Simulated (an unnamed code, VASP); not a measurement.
One calculation of Cs3GaAs6, two programs

POSCAR

```
Cs3GaAs6
1.0
    0.0000000000      5.1609120000      5.1609120000
    5.1609120000      0.0000000000      5.1609120000
    5.1609120000      5.1609120000      0.0000000000
Cs Ga As
3 1 6
Direct
    0.7500000000      0.7500000000      0.7500000000
    0.2500000000      0.2500000000      0.2500000000
    0.0000000000      0.0000000000      0.0000000000
    0.5000000000      0.5000000000      0.5000000000
    0.2965000000      0.7035000000      0.7035000000
    0.7035000000      0.2965000000      0.7035000000
    0.7035000000      0.2965000000      0.2965000000
    0.2965000000      0.7035000000      0.2965000000
    0.7035000000      0.7035000000      0.2965000000
    0.2965000000      0.2965000000      0.7035000000
```

The input INCAR.step1:

```
PREC = Accurate
ENCUT = 520
ISMEAR = -1
SIGMA = 0.1
LREAL = False
LASPH = True
NELM = 80
NBANDS = 46
GGA = PE
ALGO = Normal
EDIFF = 1E-4
LWAVE = True
LCHARG = False
```

File INCAR.step2:

```
PREC = Accurate
ENCUT = 520
EDIFF = 1E-6
ISMEAR = -1
SIGMA = 0.1
LREAL = False
LASPH = True
NELM = 80
ALGO = Normal
ISIF = 2
LWAVE = False
LCHARG = False
METAGGA = R2SCAN
LMIXTAU = True
NBANDS = 46
ISTART = 1
```

Contents of KPOINTS:

```
regular mesh
0
Gamma
  6 6 6
```

Input for the unnamed code:

```yaml
crystal:
  lattice:
    - [0.0, 5.160912, 5.160912]
    - [5.160912, 0.0, 5.160912]
    - [5.160912, 5.160912, 0.0]
  atoms:
    - { symbol: Cs, position: [0.75, 0.75, 0.75] }
    - { symbol: Cs, position: [0.25, 0.25, 0.25] }
    - { symbol: Cs, position: [0.0, 0.0, 0.0] }
    - { symbol: Ga, position: [0.5, 0.5, 0.5] }
    - { symbol: As, position: [0.2965, 0.7035, 0.7035] }
    - { symbol: As, position: [0.7035, 0.2965, 0.7035] }
    - { symbol: As, position: [0.7035, 0.2965, 0.2965] }
    - { symbol: As, position: [0.2965, 0.7035, 0.2965] }
    - { symbol: As, position: [0.7035, 0.7035, 0.2965] }
    - { symbol: As, position: [0.2965, 0.2965, 0.7035] }
  symmetry: { tolerance: 0.0003 }
kpoints:
  mp_grid: { grid: [6, 6, 6], shift: [0, 0, 0] }
  band_path:
    path:
      - [0.0, 0.0, 0.0]
      - [0.5, 0.0, 0.5]
      - [0.625, 0.25, 0.625]
      - [0.375, 0.375, 0.75]
      - [0.0, 0.0, 0.0]
      - [0.5, 0.5, 0.5]
      - [0.5, 0.25, 0.75]
      - [0.5, 0.0, 0.5]
    npoints: 8
magnetization:
  spin_polarized: false
scf:
  occupations: { method: fermi_dirac }
  lower_state_search: "off"
  max_iter: 200
hamiltonian:
  pseudopotentials: { kind: paw }
  xc: r2scan
basis:
  ecutwfc: 500
  fft_grid_basis: typed
output:
  forces: true
  stress: true
  eigenvalues: true
  bader: true
  populations: true
  elf: true
  write_potential: true
  volumetric_format: npy
  dos:
    e_range: [-12, 8]
    de: 0.05
    projected: { site_lists: { As: [As], Cs: [Cs], Ga: [Ga] } }
checkpoint:
  read: saved_state
```

Alike in both runs: task single point; functional r2SCAN; k mesh 6 × 6 × 6; no spin polarisation.

|  | VASP | unnamed code |
| --- | --- | --- |
| version | VASP 6.6.1 | unnamed code |
| potentials or method | VASP PAW PBE potentials, release 64 (Cs_sv, Ga_d, As) | PAW plane waves |
| plane-wave cutoff (eV) | 520 | 500 |
| occupations | fermi-dirac, width 0.1 eV | fermi-dirac |
| valence electrons in the cell | 70 | 130 |

The unnamed code gave:

| Property | Result |
| --- | --- |
| pressure (GPa) | 18.2 |
| rms of the force components (eV/Å) | 1.935 |

Task: What did VASP give for the same quantities?

Result: Pressure (GPa): 18.4; rms of the force components (eV/Å): 1.942.

VASP's potentials were made for PBE, not for r2SCAN. Atom by atom the forces differ by 0.007 eV/Å (rms over components). VASP's potentials hold 70 valence electrons a cell and the unnamed code's 130, so a difference there can come from the potentials and not from the codes.

Spin-orbit coupling is off throughout.
